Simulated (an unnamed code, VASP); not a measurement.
**SiF2: VASP beside the unnamed code**

```
Si F
1.0
     4.13895    0.00000    0.00000
     0.00000    5.05156    0.00000
     0.00000    0.00000    3.15352
Si F
2 4
Cartesian
  0.0000 0.0000 0.0000
  2.0695 2.5258 1.5768
  0.8294 1.9130 0.0000
  3.3095 3.1385 0.0000
  2.8989 0.6128 1.5768
  1.2400 4.4388 1.5768
```

Alike in both runs: task relaxation of cell and atoms; functional PBE; k mesh 4 × 4 × 6; occupations gaussian, width 0.1 eV; no spin polarisation.

|  | VASP | unnamed code |
| --- | --- | --- |
| version | VASP 6.6.1 | unnamed code |
| potentials or method | VASP PAW PBE potentials, release 64 (Si, F), cutoff 600 eV | scalar-relativistic, plane waves, PAW |
| valence electrons in the cell | 36 | 36 |

VASP gave:

```
gap on the k mesh at the Fermi level, each at its own relaxed structure (eV) : 1.84
relaxed volume (Å³/atom)                                                     : 14.69
relaxed cell length with the largest relative difference (Å)                 : 4.791
```

Problem. What did the unnamed code give for the same quantities?

Solution. gap on the k mesh at the Fermi level, each at its own relaxed structure (eV): 1.79; relaxed volume (Å³/atom): 14.98; relaxed cell length with the largest relative difference (Å): 4.980.

Noted on VASP's run: the volume moved by over 15 %.

Cost of the runs:

|  | VASP | unnamed code |
| --- | --- | --- |
| wall time | not given | 25 s |
| run on | 1 core | 1 thread |
| processor | Intel Xeon Platinum 8488C (Sapphire Rapids) | Intel Xeon 6975P-C (Granite Rapids) |
| launch command | `mpirun -np 1 vasp_std > vasp.out` | `dft run input.yaml --threads 1 --pin off --max-ram 2560MiB --backend cpu --events-out ev --progress --plain --runs-dir out` |

Each time is that of a single run on a shared host, so it is rough. The unnamed code's time covers its whole relaxation, of 14 steps. The unnamed code was a development build.
